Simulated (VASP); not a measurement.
Set up this calculation in VASP 6.6.1, as the native input.

```
Task                   : single point
Functional             : PBE
Potentials or basis    : VASP PAW PBE potentials, release 64 (Si, C, O)
Cutoff                 : 520 eV
k mesh                 : 4 × 5 × 1
Occupations            : gaussian, width 0.05 eV
Spin                   : no spin polarisation
Dipole correction      : yes
Further INCAR settings : ALGO = Normal; EDIFF = 1e-06; NBANDS = 42; NELMDL = -8
```

The structure of Si12CO lies in POSCAR:

```
Si12CO
1.0
    7.7350711403      0.0000000000      0.0000000000
    0.0000000000      5.4695212563      0.0000000000
    0.0000000000      0.0000000000     21.7238421161
Si C O
12 1 1
Direct
    0.2500000000      0.0000000000      0.1841294914
    0.7500000000      0.0000000000      0.1841294914
    0.0000000000      0.2500000000      0.1841294914
    0.5000000000      0.2500000000      0.1841294914
    0.0000000000      0.5024402206      0.2710384099
    0.5000000000      0.5024402206      0.2710384099
    0.2500000000      0.7475597794      0.2710384099
    0.7500000000      0.7475597794      0.2710384099
    0.2500000000      0.0098635024      0.3555467801
    0.7500000000      0.0098635024      0.3555467801
    0.0000000000      0.2401364976      0.3555467801
    0.5000000000      0.2401364976      0.3555467801
    0.0000000000      0.0098635024      0.4222937207
    0.1182746919     -0.1084111895      0.4361140243
```

These files were run (other wordings do the same):

INCAR

```
SYSTEM = Si12CO
  PREC = Accurate
  ENCUT = 520
  EDIFF = 1E-6
  ISMEAR = 0
  SIGMA = 0.05
  LREAL = .False.
  LASPH = .True.
  NELM = 120
  ALGO = Normal
  ISIF = 2
  LWAVE = .False.
  LCHARG = .False.
  LDIPOL = .True.
  IDIPOL = 3
  DIPOL = 0.5 0.5 0.293
  GGA = PE
  NBANDS = 42
  GGA_COMPAT = .False.
  NELMDL = -8
```

KPOINTS

```
Automatic mesh
0
Gamma
  4 5 1
  0 0 0
```

Potentials or basis: VASP PAW PBE potentials, release 64 (Si, C, O).

Run with:

```sh
$ cat potpaw_PBE.64/Si/POTCAR potpaw_PBE.64/C/POTCAR potpaw_PBE.64/O/POTCAR > POTCAR
$ mpirun -np 1 vasp_std > vasp.out
```

It gave:

```
Largest force          : 6.429 eV/Å
Band gap on the k mesh : zero (bands 29 and 30 overlap by 0.07 eV)
```

Wall time 26 min on 1 thread of Oxide Virtual Turin-like Processor, with other jobs on the host, peak memory 0.95 GiB.
